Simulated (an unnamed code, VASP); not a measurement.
# W3C: VASP beside the unnamed code

Contents of INCAR:

```
SYSTEM = W3C
PREC = Accurate
ENCUT = 520
EDIFF = 1E-6
ISMEAR = 0
SIGMA = 0.1
LREAL = .False.
LASPH = .True.
NELM = 80
ALGO = Normal
ISIF = 2
LWAVE = .False.
LCHARG = .False.
LDIPOL = .True.
IDIPOL = 3
DIPOL = 0.5 0.5 0.349
GGA = PS
NBANDS = 31
```

KPOINTS

```
regular mesh
0
Gamma
  10 10 1
  0 0 0
```

POSCAR

```
W3C
1.0
    2.7317561349      0.0000000000      0.0000000000
   -0.9105853783      2.5755243833      0.0000000000
    0.0000000000      0.0000000000     21.3158546942
W C
3 1
Direct
    0.5000000000      0.5000000000      0.1876537468
    0.0000000000      0.0000000000      0.2888907691
    0.5000000000      0.5000000000      0.3901253228
    0.8333333333      0.8333333333      0.5275816924
```

Input for the unnamed code:

```yaml
crystal:
  lattice:
    - [2.7317561349, 0.0, 0.0]
    - [-0.9105853783, 2.5755243833, 0.0]
    - [0.0, 0.0, 21.3158546942]
  atoms:
    - { symbol: W, position: [0.5, 0.5, 0.1876537468] }
    - { symbol: W, position: [0.0, 0.0, 0.2888907691] }
    - { symbol: W, position: [0.5, 0.5, 0.3901253228] }
    - { symbol: C, position: [0.8333333333, 0.8333333333, 0.5275816924] }
basis:
  ecutwfc: 420
kpoints:
  mp_grid: { grid: [10, 10, 1] }
hamiltonian:
  xc: pbesol
scf:
  occupations: { method: gaussian, width: 0.1 }
output:
  forces: true
  eigenvalues: true
efield:
  axis: 3
  dipole_correction: true
  ramp_width: 0.04
```

Alike in both runs: task single point; functional PBEsol; k mesh 10 × 10 × 1; occupations gaussian, width 0.1 eV; no spin polarisation.

```csv
,VASP,unnamed code
version,VASP 6.6.1,unnamed code
potentials or method,"VASP PAW PBE potentials, release 64 (W_sv, C)","scalar-relativistic, plane waves, PAW"
plane-wave cutoff (eV),520,420
valence electrons in the cell,46,46
```

The unnamed code gave:

```
gap on the k mesh at the Fermi level (eV) : none
rms of the force components (eV/Å)        : 0.755
```

Problem. Which values does VASP return?

Solution. gap on the k mesh at the Fermi level (eV): none; rms of the force components (eV/Å): 0.764.

VASP's potentials were made for PBE, not for PBEsol. Atom by atom the forces differ by 0.016 eV/Å (rms over components). A gap of «none» marks a metal or a gap that the smearing closes.

Neither program's run includes spin-orbit coupling.

How long it took:

- unnamed code: 12 s of wall time on 1 thread of an Intel Xeon Platinum 8375C (Ice Lake), started by `dft run input.yaml --threads 1 --pin off --max-ram 3072MiB --backend cpu --events-out ev --progress --plain --runs-dir out`.

Each time is that of a single run on a host shared with other jobs, which can slow it. A run may also have computed things that aren't shown. The unnamed code was a development build. These times show the scale of the cost.
